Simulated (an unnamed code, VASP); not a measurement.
## Two plane-wave programs on KF

```xyz
2
Lattice="-0.0574 2.6676 2.6676 2.6676 -0.0574 2.6676 2.6676 2.6676 -0.0574" Properties=species:S:1:pos:R:3 pbc="T T T"
K     0.0000    0.0000    0.0000
F     2.6389    2.6389    2.6389
```

Alike in both runs: task single point; functional PBE; k mesh 8 × 8 × 8; occupations gaussian, width 0.05 eV; no spin polarisation.

```csv
,VASP,unnamed code
version,VASP 6.6.1,unnamed code
potentials or method,"VASP PAW PBE potentials, release 64 (K_sv, F)","scalar-relativistic, plane waves, PAW"
plane-wave cutoff (eV),520,520
valence electrons in the cell,16,16
```

The unnamed code gave:

- gap on the k mesh at the Fermi level (eV): 6.02
- least direct gap on the mesh (eV): 6.02
- pressure (GPa): 0.5
- traceless stress, the component that is largest in VASP (GPa): 0.27

Q: Which values does VASP return?

A: gap on the k mesh at the Fermi level (eV): 6.00; least direct gap on the mesh (eV): 6.00; pressure (GPa): 0.5; traceless stress, the component that is largest in VASP (GPa): 0.27.

Cost of the runs:

- unnamed code: 1.1 s of wall time on 1 thread of an Intel Xeon 6975P-C (Granite Rapids), started by `dft run input.yaml --threads 1 --pin off --max-ram 2048MiB --backend cpu --events-out ev --progress --plain --runs-dir out`.

Each run was timed once on a shared host, so it is rough. A time includes anything else that the run computed. The unnamed code was a development build.
